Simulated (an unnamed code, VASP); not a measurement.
## CaSe: VASP beside the unnamed code

INCAR

```
PREC     = Accurate       # precision mode
ENCUT    = 520            # plane-wave cutoff, eV
EDIFF    = 1E-7           # SCF threshold, eV
ISMEAR   = -1             # smearing method
SIGMA    = 0.02           # smearing width, eV
LREAL    = False          # projectors in reciprocal space
LASPH    = True           # aspherical terms in the spheres
NELM     = 80             # most SCF steps
ALGO     = Normal         # electronic algorithm
ISIF     = 2              # what is computed and relaxed
LWAVE    = False          # write WAVECAR
LCHARG   = True           # write CHGCAR
GGA      = PE             # functional
LELF     = True           # ELF
LVHAR    = True         
NBANDS   = 24             # bands
```

The input KPOINTS:

```
Automatic mesh
0
Gamma
  6 6 4
```

The input POSCAR:

```
CaSe
1.0
    4.8804567548      0.0000000000      0.0000000000
   -2.4402283774      4.2265995317      0.0000000000
    0.0000000000      0.0000000000      5.9217821073
Ca Se
2 2
Direct
    0.3333333333      0.6666666667     -0.0625000000
    0.6666666667      0.3333333333      0.4375000000
    0.3333333333      0.6666666667      0.4375000000
    0.6666666667      0.3333333333      0.9375000000
```

Input for the unnamed code:

```yaml
crystal:
  lattice:
    - [4.8804567548, 0.0, 0.0]
    - [-2.4402283774, 4.2265995317, 0.0]
    - [0.0, 0.0, 5.9217821073]
  atoms:
    - { symbol: Ca, position: [0.3333333333, 0.6666666667, -0.0625] }
    - { symbol: Ca, position: [0.6666666667, 0.3333333333, 0.4375] }
    - { symbol: Se, position: [0.3333333333, 0.6666666667, 0.4375] }
    - { symbol: Se, position: [0.6666666667, 0.3333333333, 0.9375] }
kpoints:
  mp_grid: { grid: [6, 6, 4] }
  band_path:
    path:
      - [0.0, 0.0, 0.0]
      - [0.5, 0.0, 0.0]
      - [0.3333333333, 0.3333333333, 0.0]
      - [0.0, 0.0, 0.5]
      - [0.5, 0.0, 0.5]
      - [0.3333333333, 0.3333333333, 0.5]
    npoints: 1
hamiltonian:
  xc: pbe
scf:
  occupations: { method: fermi_dirac, width: 0.02 }
  n_extra_bands: 5
output:
  forces: true
  stress: true
  eigenvalues: true
  write_density: true
  write_potential: true
  elf: true
  volumetric_format: npy
```

Change from the starting cell: epitaxial_xy strain -2.5%.

Alike in both runs: task single point; functional PBE; k mesh 6 × 6 × 4; occupations fermi-dirac, width 0.02 eV; no spin polarisation.

|  | VASP | unnamed code |
| --- | --- | --- |
| version | VASP 6.6.1 | unnamed code |
| potentials or method | VASP PAW PBE potentials, release 64 (Ca_sv, Se) | plane waves, PAW |
| plane-wave cutoff (eV) | 520 | 420 |
| valence electrons in the cell | 32 | 52 |

The unnamed code gave:

```
gap on the k mesh at the Fermi level (eV)                     : 2.36
pressure (GPa)                                                : 2.3
traceless stress, the component that is largest in VASP (GPa) : -1.76
```

Problem. Estimate VASP's values.

Solution. gap on the k mesh at the Fermi level (eV): 2.35; pressure (GPa): 2.4; traceless stress, the component that is largest in VASP (GPa): -1.77.

VASP's potentials hold 32 valence electrons a cell and the unnamed code's 52, so a difference there can come from the potentials and not from the codes.

Cost of the runs:

- unnamed code: 7.3 s of wall time on 2 threads (processor not recorded), started by `dft run input.yaml --threads 2 --pin off --max-ram 2211MiB --backend cpu --events-out ev --progress --plain --runs-dir out`.

Each run was timed once on a shared host, so it is rough. A run may also have computed things that aren't shown. The unnamed code was a development build. These times show the scale of the cost.
